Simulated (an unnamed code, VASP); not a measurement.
# Ni: VASP beside the unnamed code

File INCAR:

```
SYSTEM = Ni
PREC = Accurate ; ENCUT = 520
EDIFF = 1E-6 ; ISMEAR = -1
SIGMA = 0.05 ; LREAL = .FALSE.
LASPH = .TRUE. ; NELM = 150
ALGO = Normal ; ISIF = 2
LWAVE = .FALSE. ; LCHARG = .FALSE.
ISPIN = 2 ; MAGMOM = 1.5 -1.5
LORBIT = 11 ; LMAXMIX = 4
GGA = PS ; NBANDS = 21
```

File KPOINTS:

```
Automatic mesh
0
G
  16 16 9
  0 0 0
```

Contents of POSCAR:

```
Ni
1.0
    2.4480200000      0.0306002500      0.0000000000
   -1.1975093750      2.1047498750      0.0000000000
    0.0000000000      0.0000000000      4.0728100000
Ni
2
Direct
    0.3333333333      0.6666666667      0.2500000000
    0.6666666667      0.3333333333      0.7500000000
```

Input for the unnamed code:

```yaml
crystal:
  lattice:
    - [2.44802, 0.030600250000000013, 0.0]
    - [-1.197509375, 2.104749875, 0.0]
    - [0.0, 0.0, 4.07281]
  atoms:
    - { symbol: Ni, position: [0.3333333333333333, 0.6666666666666666, 0.25], spin: 1.5 }
    - { symbol: Ni, position: [0.6666666666666666, 0.3333333333333333, 0.75], spin: -1.5 }
basis:
  ecutwfc: 520.0
kpoints:
  mp_grid:
    grid: [16, 16, 9]
hamiltonian:
  xc: pbesol
magnetization:
  spin_polarized: true
scf:
  convergence:
    dr2_threshold: 1.0e-10
  occupations:
    method: fermi_dirac
    width: 0.05
```

Alike in both runs: task single point; functional PBEsol; k mesh 16 × 16 × 9; occupations fermi-dirac, width 0.05 eV; collinear spin.

```csv
,VASP,unnamed code
version,VASP 6.6.1,unnamed code
potentials or method,"VASP PAW PBE potentials, release 64 (Ni), cutoff 520 eV","plane waves, PAW"
valence electrons in the cell,20,36
```

|  | VASP | unnamed code | unnamed code less VASP |
| --- | --- | --- | --- |
| net moment per atom (μB) | 0.00 | 0.62 | +0.620 |
| size of the moment on the site where the two differ most (μB) | 0.18 | 0.65 | +0.474 |

The net moments are unlike, so the other rows may belong to different states. VASP's potentials were made for PBE, not for PBEsol. Site moments also hang on the region over which each program counts them. VASP's potentials hold 20 valence electrons a cell and the unnamed code's 36, so a difference there can come from the potentials and not from the codes. The unnamed code's warnings: seeded moment not kept.
